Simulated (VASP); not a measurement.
## FrI: single point with PBE

Crystal: FrI.

```xyz
2
Lattice="0.0000 4.5487 4.5487 4.5487 0.0000 4.5487 4.5487 4.5487 0.0000" Properties=species:S:1:pos:R:3 pbc="T T T"
Fr    0.0000    0.0000    0.0000
I     2.2744    2.2744    2.2744
```

- Program: VASP 6.6.1
- Task: single point
- Functional: PBE
- Potentials or basis: VASP PAW PBE potentials, release 64 (Fr_sv, I)
- Cutoff: 520 eV
- k mesh: 8 × 8 × 8
- Occupations: gaussian, width 0.05 eV
- Spin: no spin polarisation

```
Pressure               : -0.3 GPa
Band gap on the k mesh : 3.36 eV (least direct gap 3.49 eV)
```

Levels at points of the mesh, in eV from the valence-band top:
```
           k point  band 4  band 5  band 6  band 7  band 8  band 9  band 10  band 11  band 12  band 13
(0.00, 0.00, 0.00)   -6.03   -6.03   -0.13   -0.13   -0.13    3.36     6.34     6.34     7.12     7.12
(0.50, 0.00, 0.00)   -6.04   -6.01   -0.23   -0.07   -0.07    4.92     5.41     6.18     6.18     7.11
(0.50, 0.50, 0.00)   -6.06   -5.97   -0.34    0.00    0.00    4.98     5.42     6.26     7.07     7.07
```

Wall time 50 s on 1 thread of Intel(R) Xeon(R) Platinum 8488C (Sapphire Rapids), with other jobs on the host, peak memory 0.39 GiB.

Caveat: spin-orbit coupling is left out, which moves the levels of the heavy elements. A k mesh can miss the band edges.
